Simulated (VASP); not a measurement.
# BeCd4Te (F-43m) in VASP: notebook

Runs on BeCd4Te. Level: PBE. Tasks: single point.

Everything below comes from runs of VASP 6.6.1. Logs are shortened: lines on timing, memory, paths and dates and some standing lists are left out, and cuts for length are marked.

### 1 The cell of the first run

It takes space group F-43m (No. 216, cubic). The conventional cell has a = 8.291 Å, b = 8.291 Å, c = 8.291 Å, α = 90.00°, β = 90.00°, γ = 90.00°. Within 4.5 Å of Be (site symmetry -43m) lie 12 Cd at 3.43 Å and 4 Te at 3.59 Å. Cd (site symmetry 3m) has 6 Cd at 2.90 to 2.96 Å and 3 Be at 3.43 Å and 3 Te at 3.44 Å within 3.8 Å. Te (site symmetry -43m) has 12 Cd at 3.44 Å and 4 Be at 3.59 Å within 4.5 Å.

The cell was generated, and may not be a known phase.

### 2 Single point, PBE

Input file INCAR:

```
PREC = Accurate ; ENCUT = 600
EDIFF = 1E-6 ; ISMEAR = 0
SIGMA = 0.2 ; LREAL = False
LASPH = True ; NELM = 120
ALGO = Normal ; ISIF = 2
LWAVE = False ; LCHARG = False
GGA = PE ; NBANDS = 37
GGA_COMPAT = False
```

Input file KPOINTS:

```
regular mesh
0
Gamma
  4 4 4
```

Input file POSCAR:

```
BeCd4Te
1.0
    0.0000000000      4.1456011068      4.1456011068
    4.1456011068      0.0000000000      4.1456011068
    4.1456011068      4.1456011068      0.0000000000
Be Cd Te
1 4 1
Direct
    0.7500000000      0.7500000000      0.7500000000
    0.6284319374      0.1238560209      0.1238560209
    0.1238560209      0.6284319374      0.1238560209
    0.1238560209      0.1238560209      0.6284319374
    0.1238560209      0.1238560209      0.1238560209
    0.5000000000      0.5000000000      0.5000000000
```

Potentials or basis: VASP PAW PBE potentials, release 64 (Be, Cd, Te).

Started as:

```sh
cat potpaw_PBE.64/Be/POTCAR potpaw_PBE.64/Cd/POTCAR potpaw_PBE.64/Te/POTCAR > POTCAR
mpirun -np 1 vasp_std > vasp.out
```

OUTCAR:

```text
PREC = Accurate
   ENCUT = 600
   EDIFF = 1E-6
   ISMEAR = 0
   LREAL = False
   LASPH = True
   NELM = 120
   ISIF = 2
   GGA = PE

 ion  position               nearest neighbor table
   1  0.750  0.750  0.750-
   2  0.628  0.124  0.124-   3 2.90   4 2.90   5 2.90   3 2.96   4 2.96   5 2.96   6 3.44   6 3.44
                             6 3.44
   3  0.124  0.628  0.124-   2 2.90   4 2.90   5 2.90   2 2.96   4 2.96   5 2.96   6 3.44   6 3.44
                             6 3.44
   4  0.124  0.124  0.628-   2 2.90   3 2.90   5 2.90   3 2.96   2 2.96   5 2.96   6 3.44   6 3.44
                             6 3.44
   5  0.124  0.124  0.124-   2 2.90   3 2.90   4 2.90   2 2.96   3 2.96   4 2.96   6 3.44   6 3.44
                             6 3.44
   6  0.500  0.500  0.500-   4 3.44   3 3.44   2 3.44   5 3.44   5 3.44   5 3.44   2 3.44   3 3.44
                             3 3.44   2 3.44   4 3.44   4 3.44

  LATTYP: Found a face centered cubic cell.
 ALAT       =     8.2912022136

  Lattice vectors:

 A1 = (   0.0000000000,   4.1456011068,   4.1456011068)
 A2 = (   4.1456011068,   0.0000000000,   4.1456011068)
 A3 = (   4.1456011068,   4.1456011068,   0.0000000000)

Analysis of symmetry for initial positions (statically):
=====================================================================
 Subroutine PRICEL returns:
 Original cell was already a primitive cell.

 Routine SETGRP: Setting up the symmetry group for a
 face centered cubic supercell.

 Subroutine GETGRP returns: Found 24 space group operations
 (whereof 24 operations were pure point group operations)
 out of a pool of 48 trial point group operations.

The static configuration has the point symmetry T_d .

Analysis of symmetry for dynamics (positions and initial velocities):
=====================================================================
 Subroutine PRICEL returns:
 Original cell was already a primitive cell.

 Routine SETGRP: Setting up the symmetry group for a
 face centered cubic supercell.

 Subroutine GETGRP returns: Found 24 space group operations
 (whereof 24 operations were pure point group operations)
 out of a pool of 48 trial point group operations.

The dynamic configuration has the point symmetry T_d .

 Subroutine INISYM returns: Found 24 space group operations
 (whereof 24 operations are pure point group operations),
 and found     1 'primitive' translations

----------------------------------------------------------------------------------------

                                     Primitive cell

  volume of cell :     142.4927

  direct lattice vectors                    reciprocal lattice vectors
     0.000000000  4.145601107  4.145601107    -0.120609771  0.120609771  0.120609771
     4.145601107  0.000000000  4.145601107     0.120609771 -0.120609771  0.120609771
     4.145601107  4.145601107  0.000000000     0.120609771  0.120609771 -0.120609771

  length of vectors
     5.862765309  5.862765309  5.862765309     0.208902251  0.208902251  0.208902251

  position of ions in fractional coordinates (direct lattice)
     0.750000000  0.750000000  0.750000000
     0.628431937  0.123856021  0.123856021
     0.123856021  0.628431937  0.123856021
     0.123856021  0.123856021  0.628431937
     0.123856021  0.123856021  0.123856021
     0.500000000  0.500000000  0.500000000

  ion indices of the primitive-cell ions
   primitive index   ion index
                 1           1
                 2           2
                 3           3
                 4           4
                 5           5
                 6           6

----------------------------------------------------------------------------------------

 KPOINTS: regular mesh

Automatic generation of k-mesh.
 Grid dimensions read from file:
 generate k-points for:    4    4    4

 Generating k-lattice:

  Cartesian coordinates                     Fractional coordinates (reciprocal lattice)
    -0.030152443  0.030152443  0.030152443     0.250000000  0.000000000  0.000000000
     0.030152443 -0.030152443  0.030152443     0.000000000  0.250000000  0.000000000
     0.030152443  0.030152443 -0.030152443     0.000000000  0.000000000  0.250000000

  Length of vectors
     0.052225563  0.052225563  0.052225563

  Shift w.r.t. Gamma in fractional coordinates (k-lattice)
     0.000000000  0.000000000  0.000000000

 Subroutine IBZKPT returns following result:
 ===========================================

 Found      8 irreducible k-points:

 Following reciprocal coordinates:
            Coordinates               Weight
  0.000000  0.000000  0.000000      1.000000
  0.250000  0.000000  0.000000      8.000000
  0.500000  0.000000  0.000000      4.000000
  0.250000  0.250000  0.000000      6.000000
  0.500000  0.250000  0.000000     24.000000
 -0.250000  0.250000  0.000000     12.000000
  0.500000  0.500000  0.000000      3.000000
 -0.250000  0.500000  0.250000      6.000000
   k-points           NKPTS =      8   k-points in BZ     NKDIM =      8   number of bands    NBANDS=     37
   number of dos      NEDOS =    301   number of ions     NIONS =      6
   total plane-waves  NPLWV = 110592
   dimension x,y,z NGX =    48 NGY =   48 NGZ =   48
   dimension x,y,z NGXF=    96 NGYF=   96 NGZF=   96
   ions per type =               1   4   1
   NGX,Y,Z   is equivalent  to a cutoff of  13.61, 13.61, 13.61 a.u.
   NGXF,Y,Z  is equivalent  to a cutoff of  27.22, 27.22, 27.22 a.u.
 SYSTEM =  unknown system
   PREC   = accura    normal or accurate (medium, high low for compatibility)
   ISTART =      0    job   : 0-new  1-cont  2-samecut
   ICHARG =      2    charge: 1-file 2-atom 10-const
   ISPIN  =      1    spin polarized calculation?
   LNONCOLLINEAR =      F non collinear calculations
   LSORBIT =      F    spin-orbit coupling
   LASPH  =      T    aspherical Exc in radial PAW
   ENCUT  =  600.0 eV  44.10 Ry    6.64 a.u.  11.71 11.71 11.71*2*pi/ulx,y,z
   NELM   =    120;   NELMIN=  2; NELMDL= -5     # of ELM steps
   EDIFF  = 0.1E-05   stopping-criterion for ELM
   LREAL  =      F    real-space projection
   EDIFFG = 0.1E-04   stopping-criterion for IOM
   NSW    =      0    number of steps for IOM
   IBRION =     -1    ionic relax: 0-MD 1-quasi-New 2-CG
   NFREE  =      0    steps in history (QN), initial steepest desc. (CG)
   ISIF   =      2    stress and relaxation
   ISYM   =      2    0-nonsym 1-usesym 2-fastsym
   POTIM  = 0.5000    time-step for ionic-motion
   TEBEG  =    0.0;   TEEND  =   0.0 temperature during run
   PSTRESS=    0.0 pullay stress
   NELECT =      56.0000    total number of electrons
   NUPDOWN=      -1.0000    fix difference up-down
   EMIN   =  10.00;   EMAX   =-10.00  energy-range for DOS
   EFERMI =   0.00;   METHOD = LEGACY
   ISMEAR =     0;   SIGMA  =   0.20  broadening in eV -4-tet -1-fermi 0-gaus
   EFERMI_NEDOS =   21; number of points for ismear=-14 and -15
   IALGO  =     38    algorithm
   IMIX   =      4    mixing-type and parameters
     AMIX     =   0.40;   BMIX     =  1.00
     AMIX_MAG =   1.60;   BMIX_MAG =  1.00
  volume/ion in A,a.u.               =      23.75       160.26
  Fermi-wavevector in a.u.,A,eV,Ry     =   1.199149  2.266064 19.564627  1.437960
  Thomas-Fermi vector in A             =   2.335020
   LORBIT       =      0    0 simple, 1 ext, 2 COOP (PROOUT), +10 PAW based schemes
   GGA     = PE    functional components
   LHFCALC =     F    Hartree Fock is set to
   AEXX    =    0.0000 exact exchange contribution
   IVDW    =     0    specifies the selected vdW correction
   LEPSILON=     F    determine dielectric tensor
   LRPA    =     F    only Hartree local field effects (RPA)
 non-spin polarized calculation
 Gauss-broadening in eV      SIGMA  =   0.20
  energy-cutoff  :      600.00
  volume of cell :      142.49
 maximum number of plane-waves:      4800
 NGX is ok and might be reduce to    48

 number of electron      56.0000002 magnetization

 Free energy of the ion-electron system (eV)
  ---------------------------------------------------
  ext. energy  EPLUGINS =         0.00000000
  ---------------------------------------------------
  free energy    TOTEN  =        -7.04370939 eV

  energy without entropy =       -6.99654397  energy(sigma->0) =       -7.02012668

 E-fermi :   3.5148     XC(G=0): -10.0893

 val. band max:        3.4812724731   @ k =   0.5000   0.0000   0.0000
 cond. band min:       3.6834053878   @ k =   0.5000   0.5000   0.0000
 fundamental gap:      0.2021329147
 Fermi energy:         3.5148155651

 k-point     1 :       0.0000    0.0000    0.0000
  band No.  band energies     occupation
      1      -8.1831      2.00000
      2      -6.9975      2.00000
      3      -6.3898      2.00000
      4      -6.3898      2.00000
      5      -6.3898      2.00000
      6      -6.2154      2.00000
[... 29 lines left out ...]
     36       8.8287      0.00000
     37       8.8287      0.00000

 k-point     2 :       0.2500    0.0000    0.0000
  band No.  band energies     occupation
      1      -8.0971      2.00000
      2      -6.8373      2.00000
      3      -6.3294      2.00000
      4      -6.2967      2.00000
      5      -6.2967      2.00000
      6      -6.1088      2.00000
[... 29 lines left out ...]
     36       7.3285      0.00000
     37       8.2971      0.00000

 k-point     3 :       0.5000    0.0000    0.0000
  band No.  band energies     occupation
      1      -8.0100      2.00000
      2      -6.6669      2.00000
      3      -6.2483      2.00000
      4      -6.2483      2.00000
      5      -6.1621      2.00000
      6      -5.7735      2.00000
[... 29 lines left out ...]
     36       9.5300      0.00000
     37       9.5300      0.00000
[... 121 lines left out ...]
 k-point     7 :       0.5000    0.5000    0.0000
  band No.  band energies     occupation
      1      -7.9721      2.00000
      2      -6.3578      2.00000
      3      -6.3249      2.00000
      4      -6.0400      2.00000
      5      -5.9738      2.00000
      6      -5.9558      2.00000
[... 29 lines left out ...]
     36       7.8747      0.00000
     37       8.7487      0.00000

 k-point     8 :      -0.2500    0.5000    0.2500
  band No.  band energies     occupation
      1      -7.9683      2.00000
      2      -6.2774      2.00000
      3      -6.2058      2.00000
      4      -6.1692      2.00000
      5      -6.1584      2.00000
      6      -5.8431      2.00000
[... 29 lines left out ...]
     36       7.8301      0.00000
     37       8.8718      0.00000

------------------------ aborting loop because EDIFF is reached ----------------------------------------

  FORCE on cell =-STRESS in cart. coord.  units (eV):
  Direction    XX          YY          ZZ          XY          YZ          ZX
  --------------------------------------------------------------------------------------
  -------------------------------------------------------------------------------------
  Total        0.0982057      0.0982057      0.0982057      0.0000000     -0.0000000     -0.0000000
  in kB        1.1042174      1.1042174      1.1042174      0.0000000     -0.0000000     -0.0000000
  external PRESSURE =       1.1042174 kB  Pullay stress =       0.0000000 kB

 VOLUME and BASIS-vectors are now :
 -----------------------------------------------------------------------------
  energy-cutoff  :      600.00
  volume of cell :      142.49
      direct lattice vectors                 reciprocal lattice vectors
     0.000000000  4.145601107  4.145601107    -0.120609771  0.120609771  0.120609771
     4.145601107  0.000000000  4.145601107     0.120609771 -0.120609771  0.120609771
     4.145601107  4.145601107  0.000000000     0.120609771  0.120609771 -0.120609771

 POSITION                                       TOTAL-FORCE (eV/Angst)
 -----------------------------------------------------------------------------------
      6.21840      6.21840      6.21840        -0.000000     -0.000000     -0.000000
      1.02692      3.11869      3.11869         0.027793     -0.027793     -0.027793
      3.11869      1.02692      3.11869        -0.027793      0.027793     -0.027793
      3.11869      3.11869      1.02692        -0.027793     -0.027793      0.027793
      1.02692      1.02692      1.02692         0.027793      0.027793      0.027793
      4.14560      4.14560      4.14560        -0.000000     -0.000000     -0.000000
 -----------------------------------------------------------------------------------
    total drift:                               -0.000000     -0.000000     -0.000000

  FREE ENERGIE OF THE ION-ELECTRON SYSTEM (eV)
  ---------------------------------------------------
  free  energy   TOTEN  =        -7.0437093868 eV

  energy  without entropy=       -6.9965439720  energy(sigma->0) =       -7.02012668
```

Wall time 39 s (1 thread of Intel Xeon 8481C, shared host); peak memory 0.34 GiB.

What came out:

```yaml
Free_energy: -7.0437 eV
Pressure: 0.1 GPa
Largest_force: 0.048 eV/Å
Band_gap_on_the_k_mesh: zero (bands 28 and 29 overlap by 1.64 eV)
```

Forces in eV/Å, atoms in the order of the input:
```
Be   0.000  0.000  0.000
Cd   0.028 -0.028 -0.028
Cd  -0.028  0.028 -0.028
Cd  -0.028 -0.028  0.028
Cd   0.028  0.028  0.028
Te   0.000  0.000  0.000
```

Levels at points of the mesh, in eV from the Fermi level:
```csv
k point,band 26,band 27,band 28,band 29,band 30,band 31
"(0.00, 0.00, 0.00)",-2.04,-0.71,-0.71,-0.71,-0.29,0.93
"(0.50, 0.00, 0.00)",-2.40,-1.31,-1.31,-0.03,1.21,1.86
"(0.50, 0.50, 0.00)",-3.11,0.17,0.82,0.82,0.86,3.03
```

Caveat: spin-orbit coupling is left out, which moves the levels of the heavy elements.

### 3 Single point, PBE

This run uses another cell than the first one, of 23.85 Å³/atom.

Input file INCAR:

```
SYSTEM = BeCd4Te
PREC = Accurate
ENCUT = 600
EDIFF = 1E-6
ISMEAR = 0
SIGMA = 0.2
LREAL = .FALSE.
LASPH = .TRUE.
NELM = 120
ALGO = Normal
ISIF = 2
LWAVE = .FALSE.
LCHARG = .FALSE.
GGA = PE
NBANDS = 37
GGA_COMPAT = .FALSE.
```

Input file KPOINTS:

```
Automatic mesh
0
G
  4 4 4
  0 0 0
```

Input file POSCAR:

```
BeCd4Te
1.0
    0.0000000000      4.1517197961      4.1517197961
    4.1517197961      0.0000000000      4.1517197961
    4.1517197961      4.1517197961      0.0000000000
Be Cd Te
1 4 1
Direct
    0.2500000000      0.2500000000      0.2500000000
    0.1282575253      0.6239141582      0.6239141582
    0.6239141582      0.1282575253      0.6239141582
    0.6239141582      0.6239141582      0.1282575253
    0.6239141582      0.6239141582      0.6239141582
    0.0000000000      0.0000000000      0.0000000000
```

Potentials or basis: VASP PAW PBE potentials, release 64 (Be, Cd, Te).

Started as:

```sh
cat potpaw_PBE.64/Be/POTCAR potpaw_PBE.64/Cd/POTCAR potpaw_PBE.64/Te/POTCAR > POTCAR
mpirun -np 1 vasp_std > vasp.out
```

Run time: 48 s. Hardware: 1 thread of Intel Xeon 8481C, shared host; peak memory 0.34 GiB.

The run converged. Its results:

- Free energy: -7.0442 eV
- Pressure: -0.1 GPa
- Largest force: 0.034 eV/Å
- Band gap on the k mesh: zero (bands 28 and 29 overlap by 1.63 eV)

Forces in eV/Å, atoms in the order of the input:
```
Be   0.000  0.000  0.000
Cd   0.020 -0.020 -0.020
Cd  -0.020  0.020 -0.020
Cd  -0.020 -0.020  0.020
Cd   0.020  0.020  0.020
Te   0.000  0.000  0.000
```

Levels at points of the mesh, in eV from the Fermi level:
```csv
k point,band 26,band 27,band 28,band 29,band 30,band 31
"(0.00, 0.00, 0.00)",-2.03,-0.71,-0.71,-0.71,-0.29,0.92
"(0.50, 0.00, 0.00)",-2.39,-1.31,-1.31,-0.04,1.20,1.86
"(0.50, 0.50, 0.00)",-3.10,0.16,0.81,0.81,0.87,3.02
```

Caveat: spin-orbit coupling is left out, which moves the levels of the heavy elements.

The gap in the log of VASP goes by the Fermi energy; the results here count the filled bands.